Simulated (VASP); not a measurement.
# TaS2 in VASP: single point with LDA

Aim: the single point of TaS2 with LDA.

Program: VASP 6.6.1. These are calculated values, not measurements. Logs are shortened: lines on timing, memory, paths and dates and some standing lists are left out, and cuts for length are marked.

### 1 The cell of the first run

The cell holds a slab with vacuum, 3 atoms: a = 3.246 Å, b = 3.246 Å, c = 25.700 Å, α = 90.00°, β = 90.00°, γ = 120.00°.

### 2 Single point, LDA

The input, INCAR:

```
SYSTEM = TaS2
PREC = Accurate
ENCUT = 400
EDIFF = 1E-6
ISMEAR = 0
SIGMA = 0.04
LREAL = .False.
LASPH = .True.
NELM = 120
ALGO = Normal
ISIF = 2
LWAVE = .False.
LCHARG = .False.
LDIPOL = .True.
IDIPOL = 3
DIPOL = 0.5 0.5 0.360
NBANDS = 18
GGA_COMPAT = .False.
NELMDL = -8
```

The input, KPOINTS:

```
regular mesh
0
Gamma
  12 12 1
  0 0 0
```

The input, POSCAR:

```
TaS2
1.0
    3.2464961675      0.0000000000      0.0000000000
   -1.6232480837      2.8115481543      0.0000000000
    0.0000000000      0.0000000000     25.7000000000
S Ta
2 1
Direct
    0.6666666667      0.3333333333      0.2994243141
    0.6666666667      0.3333333333      0.4207451009
    0.3333333333      0.6666666667      0.3600862133
```

Potentials or basis: VASP PAW LDA potentials, release 64 (S, Ta_pv).

Run with:

```sh
cat potpaw_LDA.64/S/POTCAR potpaw_LDA.64/Ta_pv/POTCAR > POTCAR
mpirun -np 1 vasp_std > vasp.out
```

OUTCAR:

```text
SYSTEM = TaS2
   PREC = Accurate
   ENCUT = 400
   EDIFF = 1E-6
   ISMEAR = 0
   LREAL = .False.
   LASPH = .True.
   NELM = 120
   ISIF = 2
   NELMDL = -8

 ion  position               nearest neighbor table
   1  0.667  0.333  0.299-   3 2.44   3 2.44   3 2.44
   2  0.667  0.333  0.421-   3 2.44   3 2.44   3 2.44
   3  0.333  0.667  0.360-   2 2.44   2 2.44   2 2.44   1 2.44   1 2.44   1 2.44

  LATTYP: Found a hexagonal cell.
 ALAT       =     3.2464961675
 C/A-ratio  =     7.9162268101

  Lattice vectors:

 A1 = (   3.2464961675,   0.0000000000,   0.0000000000)
 A2 = (  -1.6232480837,   2.8115481543,   0.0000000000)
 A3 = (   0.0000000000,   0.0000000000,  25.7000000000)

Analysis of symmetry for initial positions (statically):
=====================================================================
 Subroutine PRICEL returns:
 Original cell was already a primitive cell.

 Routine SETGRP: Setting up the symmetry group for a
 hexagonal supercell.

 Subroutine GETGRP returns: Found 12 space group operations
 (whereof  6 operations were pure point group operations)
 out of a pool of 24 trial point group operations.

The static configuration has the point symmetry C_3v.
 The point group associated with its full space group is D_3h.

Analysis of symmetry for dynamics (positions and initial velocities):
=====================================================================
 Subroutine PRICEL returns:
 Original cell was already a primitive cell.

 Routine SETGRP: Setting up the symmetry group for a
 hexagonal supercell.

 Subroutine GETGRP returns: Found 12 space group operations
 (whereof  6 operations were pure point group operations)
 out of a pool of 24 trial point group operations.

The dynamic configuration has the point symmetry C_3v.
 The point group associated with its full space group is D_3h.

 Subroutine INISYM returns: Found 12 space group operations
 (whereof  6 operations are pure point group operations),
 and found     1 'primitive' translations

----------------------------------------------------------------------------------------

                                     Primitive cell

  volume of cell :     234.5814

  direct lattice vectors                    reciprocal lattice vectors
     3.246496168  0.000000000  0.000000000     0.308024389  0.177837964  0.000000000
    -1.623248084  2.811548154  0.000000000     0.000000000  0.355675928  0.000000000
     0.000000000  0.000000000 25.700000000     0.000000000  0.000000000  0.038910506

  length of vectors
     3.246496168  3.246496167 25.700000000     0.355675928  0.355675928  0.038910506

  position of ions in fractional coordinates (direct lattice)
     0.666666667  0.333333333  0.299424314
     0.666666667  0.333333333  0.420745101
     0.333333333  0.666666667  0.360086213

  ion indices of the primitive-cell ions
   primitive index   ion index
                 1           1
                 2           2
                 3           3

----------------------------------------------------------------------------------------

 KPOINTS: regular mesh

Automatic generation of k-mesh.
 Grid dimensions read from file:
 generate k-points for:   12   12    1

 Generating k-lattice:

  Cartesian coordinates                     Fractional coordinates (reciprocal lattice)
     0.025668699  0.014819830  0.000000000     0.083333333  0.000000000  0.000000000
     0.000000000  0.029639661  0.000000000     0.000000000  0.083333333  0.000000000
     0.000000000  0.000000000  0.038910506     0.000000000  0.000000000  1.000000000

  Length of vectors
     0.029639661  0.029639661  0.038910506

  Shift w.r.t. Gamma in fractional coordinates (k-lattice)
     0.000000000  0.000000000  0.000000000

 Subroutine IBZKPT returns following result:
 ===========================================

 Found     19 irreducible k-points:

 Following reciprocal coordinates:
            Coordinates               Weight
  0.000000  0.000000  0.000000      1.000000
  0.083333  0.000000  0.000000      6.000000
  0.166667  0.000000  0.000000      6.000000
  0.250000  0.000000  0.000000      6.000000
  0.333333  0.000000  0.000000      6.000000
  0.416667  0.000000  0.000000      6.000000
[... 11 lines left out ...]
  0.333333  0.250000  0.000000     12.000000
  0.333333  0.333333  0.000000      2.000000
   k-points           NKPTS =     19   k-points in BZ     NKDIM =     19   number of bands    NBANDS=     18
   number of dos      NEDOS =    301   number of ions     NIONS =      3
   total plane-waves  NPLWV =  96768
   dimension x,y,z NGX =    24 NGY =   24 NGZ =  168
   dimension x,y,z NGXF=    48 NGYF=   48 NGZF=  336
   ions per type =               2   1
   NGX,Y,Z   is equivalent  to a cutoff of  12.29, 12.29, 10.87 a.u.
   NGXF,Y,Z  is equivalent  to a cutoff of  24.58, 24.58, 21.73 a.u.
 SYSTEM =  TaS2
   PREC   = accura    normal or accurate (medium, high low for compatibility)
   ISTART =      0    job   : 0-new  1-cont  2-samecut
   ICHARG =      2    charge: 1-file 2-atom 10-const
   ISPIN  =      1    spin polarized calculation?
   LNONCOLLINEAR =      F non collinear calculations
   LSORBIT =      F    spin-orbit coupling
   LASPH  =      T    aspherical Exc in radial PAW
   ENCUT  =  400.0 eV  29.40 Ry    5.42 a.u.   5.29  5.29 41.91*2*pi/ulx,y,z
   NELM   =    120;   NELMIN=  2; NELMDL= -8     # of ELM steps
   EDIFF  = 0.1E-05   stopping-criterion for ELM
   LREAL  =      F    real-space projection
   EDIFFG = 0.1E-04   stopping-criterion for IOM
   NSW    =      0    number of steps for IOM
   IBRION =     -1    ionic relax: 0-MD 1-quasi-New 2-CG
   NFREE  =      0    steps in history (QN), initial steepest desc. (CG)
   ISIF   =      2    stress and relaxation
   ISYM   =      2    0-nonsym 1-usesym 2-fastsym
   POTIM  = 0.5000    time-step for ionic-motion
   TEBEG  =    0.0;   TEEND  =   0.0 temperature during run
   PSTRESS=    0.0 pullay stress
   NELECT =      23.0000    total number of electrons
   NUPDOWN=      -1.0000    fix difference up-down
   EMIN   =  10.00;   EMAX   =-10.00  energy-range for DOS
   EFERMI =   0.00;   METHOD = LEGACY
   ISMEAR =     0;   SIGMA  =   0.04  broadening in eV -4-tet -1-fermi 0-gaus
   EFERMI_NEDOS =   21; number of points for ismear=-14 and -15
   IALGO  =     38    algorithm
   IMIX   =      4    mixing-type and parameters
     AMIX     =   0.40;   BMIX     =  1.00
     AMIX_MAG =   1.60;   BMIX_MAG =  1.00
  volume/ion in A,a.u.               =      78.19       527.68
  Fermi-wavevector in a.u.,A,eV,Ry     =   0.754895  1.426544  7.753494  0.569866
  Thomas-Fermi vector in A             =   1.852666
   LORBIT       =      0    0 simple, 1 ext, 2 COOP (PROOUT), +10 PAW based schemes
   GGA     = CA    functional components
   LHFCALC =     F    Hartree Fock is set to
   AEXX    =    0.0000 exact exchange contribution
   IVDW    =     0    specifies the selected vdW correction
   LEPSILON=     F    determine dielectric tensor
   LRPA    =     F    only Hartree local field effects (RPA)
 non-spin polarized calculation
 Gauss-broadening in eV      SIGMA  =   0.04
  energy-cutoff  :      400.00
  volume of cell :      234.58
 maximum number of plane-waves:      4293
 NGX is ok and might be reduce to    24
   NGX = 11   NGY = 11   NGZ = 83

 dipolmoment           0.000000      0.000000     -0.000004 electrons x Angstroem

 number of electron      23.0000002 magnetization

 dipolmoment           0.000000      0.000000      0.000531 electrons x Angstroem

 Free energy of the ion-electron system (eV)
  ---------------------------------------------------
  ext. energy  EPLUGINS =         0.00000000
  ---------------------------------------------------
  free energy    TOTEN  =       -25.40747407 eV

  energy without entropy =      -25.40589146  energy(sigma->0) =      -25.40668276

 E-fermi :  -3.5443     XC(G=0):  -2.9911

 val. band max:       -3.5545241527   @ k =   0.2500   0.0000   0.0000
 cond. band min:      -3.4396429477   @ k =   0.3333   0.1667   0.0000
 fundamental gap:      0.1148812050
 Fermi energy:        -3.5443325076

 k-point     1 :       0.0000    0.0000    0.0000
  band No.  band energies     occupation
      1     -37.6580      2.00000
      2     -37.4740      2.00000
      3     -37.4740      2.00000
      4     -17.6748      2.00000
      5     -15.9944      2.00000
      6      -9.2949      2.00000
[... 10 lines left out ...]
     17       1.5330      0.00000
     18       2.3072      0.00000

 k-point     2 :       0.0833    0.0000    0.0000
  band No.  band energies     occupation
      1     -37.6526      2.00000
      2     -37.5023      2.00000
      3     -37.4804      2.00000
      4     -17.5634      2.00000
      5     -15.9618      2.00000
      6      -9.1624      2.00000
[... 10 lines left out ...]
     17       1.9869      0.00000
     18       2.4416      0.00000

 k-point     3 :       0.1667    0.0000    0.0000
  band No.  band energies     occupation
      1     -37.6378      2.00000
      2     -37.5789      2.00000
      3     -37.4978      2.00000
      4     -17.2481      2.00000
      5     -15.8697      2.00000
      6      -8.8058      2.00000
[... 10 lines left out ...]
     17       2.6675      0.00000
     18       2.8228      0.00000

 k-point     4 :       0.2500    0.0000    0.0000
  band No.  band energies     occupation
      1     -37.6816      2.00000
      2     -37.6175      2.00000
      3     -37.5215      2.00000
      4     -16.7853      2.00000
      5     -15.7354      2.00000
      6      -8.4554      2.00000
[... 270 lines left out ...]
      4     -15.6974      2.00000
      5     -15.4035      2.00000
      6      -8.6666      2.00000
[... 10 lines left out ...]
     17       3.8282      0.00000
     18       4.8345      0.00000

 k-point    18 :       0.3333    0.2500    0.0000
  band No.  band energies     occupation
      1     -37.8118      2.00000
      2     -37.6869      2.00000
      3     -37.5694      2.00000
      4     -15.4658      2.00000
      5     -15.3277      2.00000
      6      -8.6184      2.00000
[... 10 lines left out ...]
     17       3.3708      0.00000
     18       4.6618      0.00000

 k-point    19 :       0.3333    0.3333    0.0000
  band No.  band energies     occupation
      1     -37.7815      2.00000
      2     -37.7343      2.00000
      3     -37.5666      2.00000
      4     -15.3813      2.00000
      5     -15.2948      2.00000
      6      -8.7017      2.00000
[... 10 lines left out ...]
     17       3.6775      0.00000
     18       4.0148      0.00000

------------------------ aborting loop because EDIFF is reached ----------------------------------------

 vacuum level on the upper side and lower side of the slab       (xc-potential included)        -0.003        -0.013

  FORCE on cell =-STRESS in cart. coord.  units (eV):
  Direction    XX          YY          ZZ          XY          YZ          ZX
  --------------------------------------------------------------------------------------
  -------------------------------------------------------------------------------------
  Total        0.9246381      0.9246381      0.0862127      0.0000000     -0.0000000      0.0000000
  in kB        6.3152247      6.3152247      0.5888277      0.0000000     -0.0000000      0.0000000
  external PRESSURE =       4.4064257 kB  Pullay stress =       0.0000000 kB

 VOLUME and BASIS-vectors are now :
 -----------------------------------------------------------------------------
  energy-cutoff  :      400.00
  volume of cell :      234.58
      direct lattice vectors                 reciprocal lattice vectors
     3.246496168  0.000000000  0.000000000     0.308024389  0.177837964  0.000000000
    -1.623248084  2.811548154  0.000000000     0.000000000  0.355675928  0.000000000
     0.000000000  0.000000000 25.700000000     0.000000000  0.000000000  0.038910506

 POSITION                                       TOTAL-FORCE (eV/Angst)
 -----------------------------------------------------------------------------------
      1.62325      0.93718      7.69520         0.000000      0.000000     -0.035023
      1.62325      0.93718     10.81315         0.000000      0.000000      0.035023
     -0.00000      1.87437      9.25422        -0.000000      0.000000      0.000000
 -----------------------------------------------------------------------------------
    total drift:                               -0.000000      0.000000      0.074771

  FREE ENERGIE OF THE ION-ELECTRON SYSTEM (eV)
  ---------------------------------------------------
  free  energy   TOTEN  =       -25.4074740695 eV

  energy  without entropy=      -25.4058914576  energy(sigma->0) =      -25.40668276

 vacuum level on the upper side and lower side of the slab         2.608         2.598
```

Run time: 1.7 min. Hardware: 1 thread of Intel Xeon 8481C, shared host; peak memory 0.26 GiB.

Results:

```
Free energy            : -25.4075 eV
Largest force          : 0.035 eV/Å
Band gap on the k mesh : zero (an odd number of electrons rules out a gap without spin polarisation)
```

Forces on the atoms (eV/Å):
```
S    0.000  0.000 -0.035
S    0.000  0.000  0.035
Ta   0.000  0.000  0.000
```

Levels at points of the mesh, in eV from the Fermi level:
```
           k point  band 9  band 10  band 11  band 12  band 13  band 14
(0.00, 0.00, 0.00)   -1.61    -1.08    -1.08     0.93     3.55     3.55
(0.50, 0.00, 0.00)   -2.85    -1.56    -0.97    -0.23     4.03     4.38
```

Caveat: spin-orbit coupling is left out, which moves the levels of the heavy elements; an odd number of electrons without spin polarisation forces a metal; a magnetic or distorted state may lie lower.

The gap in the log of VASP goes by the Fermi energy; the results here count the filled bands.